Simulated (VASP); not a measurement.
Here is a VASP 6.6.1 calculation.

INCAR

```
  PREC = Accurate
  ENCUT = 520
  EDIFF = 1E-6
  ISMEAR = 0
  SIGMA = 0.2
  LREAL = F
  LASPH = T
  NELM = 60
  ALGO = Normal
  ISIF = 2
  LWAVE = F
  LCHARG = T
  GGA = PE
  LELF = T
  LVHAR = T
  NBANDS = 39
```

File KPOINTS:

```
regular mesh
0
Gamma
  6 6 4
```

The input POSCAR:

```
Li3GeN
1.0
   -1.8413685878      3.1893439496      0.0000000000
    0.0000000000     -2.1262292997      5.4031634275
    5.5241057635      3.1893439496      0.0000000000
Li Ge N
6 2 2
Direct
    0.5183585578      0.0367171156      0.1727861859
    0.0183585578      0.0367171156      0.6727861859
    0.9566724958      0.9133449916      0.3188908319
    0.4566724958      0.9133449916      0.8188908319
    0.3014019981      0.6028039961      0.4338006660
    0.8014019981      0.6028039961      0.9338006660
    0.1569283114      0.3138566228      0.0523094371
    0.6569283114      0.3138566228      0.5523094371
    0.4796386369      0.9592772738      0.4932128790
    0.9796386369      0.9592772738      0.9932128790
```

Potentials or basis: VASP PAW PBE potentials, release 64 (Li_sv, Ge_d, N).

The run is started by

```sh
$ cat potpaw_PBE.64/Li_sv/POTCAR potpaw_PBE.64/Ge_d/POTCAR potpaw_PBE.64/N/POTCAR > POTCAR
$ mpirun -np 1 vasp_std > vasp.out
```

(1) What does it give for the band gap on the k mesh?

(2) Predict the largest force.

## Answers

(1) zero (bands 28 and 29 overlap by 1.99 eV).

(2) 0.020 eV/Å.

Time and hardware: the PBE single point behind this (10 atoms in its input) took 2.2 min of wall time on one MPI rank of Intel Xeon 6975P-C (Granite Rapids). The host was shared, so the time is rough.
